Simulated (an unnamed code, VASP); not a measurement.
## Two plane-wave programs on Ga36N35

```xyz
71
Lattice="4.8276 -8.3616 0.0000 4.8276 8.3616 0.0000 0.0000 0.0000 10.4863" Properties=species:S:1:pos:R:3 pbc="T T T"
Ga    4.8276   -4.6453    2.6170
Ga    4.8276   -4.6453    7.8602
Ga    3.2184   -1.8581    2.6170
Ga    3.2184   -1.8581    7.8602
Ga    1.6092    0.9291    2.6170
Ga    1.6092    0.9291    7.8602
Ga    6.4367   -1.8581    2.6170
Ga    6.4367   -1.8581    7.8602
Ga    4.8276    0.9291    2.6170
Ga    4.8276    0.9291    7.8602
Ga    3.2184    3.7163    2.6170
Ga    3.2184    3.7163    7.8602
Ga    8.0459    0.9291    2.6170
Ga    8.0459    0.9291    7.8602
Ga    6.4367    3.7163    2.6170
Ga    6.4367    3.7163    7.8602
Ga    4.8276    6.5034    2.6170
Ga    4.8276    6.5034    7.8602
Ga    3.2184   -3.7163    5.2386
Ga    3.2184   -3.7163   10.4818
Ga    1.6092   -0.9291    5.2386
Ga    1.6092   -0.9291   10.4818
Ga    4.8276   -6.5034    5.2386
Ga    4.8276   -6.5034   10.4818
Ga    4.8276   -0.9291    5.2386
Ga    4.8276   -0.9291   10.4818
Ga    3.2184    1.8581    5.2386
Ga    3.2184    1.8581   10.4818
Ga    6.4367   -3.7163    5.2386
Ga    6.4367   -3.7163   10.4818
Ga    6.4367    1.8581    5.2386
Ga    6.4367    1.8581   10.4818
Ga    4.8276    4.6453    5.2386
Ga    4.8276    4.6453   10.4818
Ga    8.0459   -0.9291    5.2386
Ga    8.0459   -0.9291   10.4818
N     4.8276   -4.6453    9.8355
N     3.2184   -1.8581    4.5923
N     3.2184   -1.8581    9.8355
N     1.6092    0.9291    4.5923
N     1.6092    0.9291    9.8355
N     6.4367   -1.8581    4.5923
N     6.4367   -1.8581    9.8355
N     4.8276    0.9291    4.5923
N     4.8276    0.9291    9.8355
N     3.2184    3.7163    4.5923
N     3.2184    3.7163    9.8355
N     8.0459    0.9291    4.5923
N     8.0459    0.9291    9.8355
N     6.4367    3.7163    4.5923
N     6.4367    3.7163    9.8355
N     4.8276    6.5034    4.5923
N     4.8276    6.5034    9.8355
N     3.2184   -3.7163    1.9707
N     3.2184   -3.7163    7.2139
N     1.6092   -0.9291    1.9707
N     1.6092   -0.9291    7.2139
N     4.8276   -6.5034    1.9707
N     4.8276   -6.5034    7.2139
N     4.8276   -0.9291    1.9707
N     4.8276   -0.9291    7.2139
N     3.2184    1.8581    1.9707
N     3.2184    1.8581    7.2139
N     6.4367   -3.7163    1.9707
N     6.4367   -3.7163    7.2139
N     6.4367    1.8581    1.9707
N     6.4367    1.8581    7.2139
N     4.8276    4.6453    1.9707
N     4.8276    4.6453    7.2139
N     8.0459   -0.9291    1.9707
N     8.0459   -0.9291    7.2139
```

Change from the starting cell: N vacancy (site b), charge +0, atoms relaxed at the host's cell.

Alike in both runs: task relaxation of the atoms; functional PBE; k mesh 1 × 1 × 1; occupations gaussian, width 0.01 eV; collinear spin.

```csv
,VASP,unnamed code
version,VASP 6.6.1,unnamed code
potentials or method,"VASP PAW PBE potentials, release 64 (Ga_d, N)","scalar-relativistic, plane waves, PAW"
plane-wave cutoff (eV),520,420
valence electrons in the cell,643,643
```

|  | VASP | unnamed code | unnamed code less VASP |
| --- | --- | --- | --- |
| gap on the k mesh at the Fermi level, each at its own relaxed structure (eV) | 0.06 | 0.06 | +0.001 |
| net moment per atom (μB) | 0.01 | 0.01 | 0.000 |

How long it took:

|  | VASP | unnamed code |
| --- | --- | --- |
| wall time | not given | 159 s |
| run on | 1 MPI rank | 4 threads |
| processor | AMD EPYC 7R13 (Zen 3) | Intel Xeon at 2.5 GHz (Skylake/Cascade Lake) |
| GPUs | 1 NVIDIA H100 GPU | none |
| launch command | `mpirun -np 1 vasp_gam > vasp.out` | `dft run input.yaml --threads 4 --pin off --max-ram 10240MiB --backend cpu --events-out ev --progress --plain --runs-dir out` |

Each run was timed once on a shared host, so it is rough. The unnamed code's time covers its whole relaxation, of 5 steps. The unnamed code was a development build. These times show the scale of the cost.
